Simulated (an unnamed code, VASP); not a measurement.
Sc in VASP and in the unnamed code

```
Sc
1.0
    -1.83834    1.83834    1.83834
     1.83834   -1.83834    1.83834
     1.83834    1.83834   -1.83834
Sc
1
Cartesian
  0.0000 0.0000 0.0000
```

Alike in both runs: functional PBE; k mesh 12 × 12 × 12; occupations fermi-dirac, width 0.05 eV; collinear spin.

The unnamed code relaxed the structure, and its values are those at the end. VASP's run is a single point on that final structure, the one shown.

```csv
,VASP,unnamed code
version,VASP 6.6.1,unnamed code
potentials or method,"VASP PAW PBE potentials, release 64 (Sc_sv)","plane waves (420 eV) with PAW, scalar-relativistic"
plane-wave cutoff (eV),520,420
valence electrons in the cell,11,11
```

```csv
,VASP,unnamed code,unnamed code less VASP
pressure (GPa),0.1,0.0,-0.03
net moment per atom (μB),0.00,0.00,-0.001
```

The unnamed code's warnings: seeded moment not kept.

Run times:

- unnamed code: 5.3 s of wall time on 2 threads of an Arm Neoverse V1, started by `dft run input.yaml --threads 2 --pin off --max-ram 6144MiB --backend cpu --events-out ev --progress --plain --runs-dir out`.

Each run was timed once on a host shared with other jobs, which can slow it. The unnamed code's time covers its whole relaxation, of 3 steps. The unnamed code was a development build. These times show the scale of the cost.
